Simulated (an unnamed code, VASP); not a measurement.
## One calculation of Ca2TiSiP4, two programs

```
Ca Ti Si P
1.0
     5.66960    0.00000    0.00000
     0.00000    5.66960    0.00000
     0.00000    0.00000    6.37443
Ca Ti Si P
2 1 1 4
Direct
  0.50000 0.00000 0.00000
  0.00000 0.50000 0.00000
  0.50000 0.50000 0.50000
  0.00000 0.00000 0.50000
  0.75813 0.24187 0.30739
  0.24187 0.75813 0.30739
  0.24187 0.24187 0.69261
  0.75813 0.75813 0.69261
```

Alike in both runs: functional PBE; k mesh 8 × 8 × 6; occupations gaussian, width 0.1 eV; no spin polarisation.

The unnamed code relaxed the structure, and its values are those at the end. VASP's run is a single point on that final structure, the one shown.

```csv
,VASP,unnamed code
version,VASP 6.6.1,unnamed code
potentials or method,"VASP PAW PBE potentials, release 64 (Ca_sv, Ti_sv, Si, P)","scalar-relativistic, plane waves, PAW"
plane-wave cutoff (eV),520,420
valence electrons in the cell,56,56
```

The unnamed code gave:

* gap on the k mesh at the Fermi level (eV): none
* pressure (GPa): 0.0
* rms of the force components (eV/Å): 0.001

Q: What did VASP give for the same quantities?

A: gap on the k mesh at the Fermi level (eV): none; pressure (GPa): 0.0; rms of the force components (eV/Å): 0.011.

A gap of «none» marks a metal or a gap that the smearing closes.

Run times:

|  | unnamed code | VASP |
| --- | --- | --- |
| wall time | 6.4 min | not given |
| run on | 1 thread | 1 core |
| processor | Intel Xeon at 2.5 GHz (Skylake/Cascade Lake) | Intel Xeon 6975P-C (Granite Rapids) |
| launch command | `dft run input.yaml --threads 1 --pin off --max-ram 2560MiB --backend cpu --events-out ev --progress --plain --runs-dir out` | `mpirun -np 1 vasp_std > vasp.out` |

Each run was timed once on a shared host, so it is rough. The unnamed code's time covers its whole relaxation, of 4 steps. The unnamed code was a development build. These times show the scale of the cost.
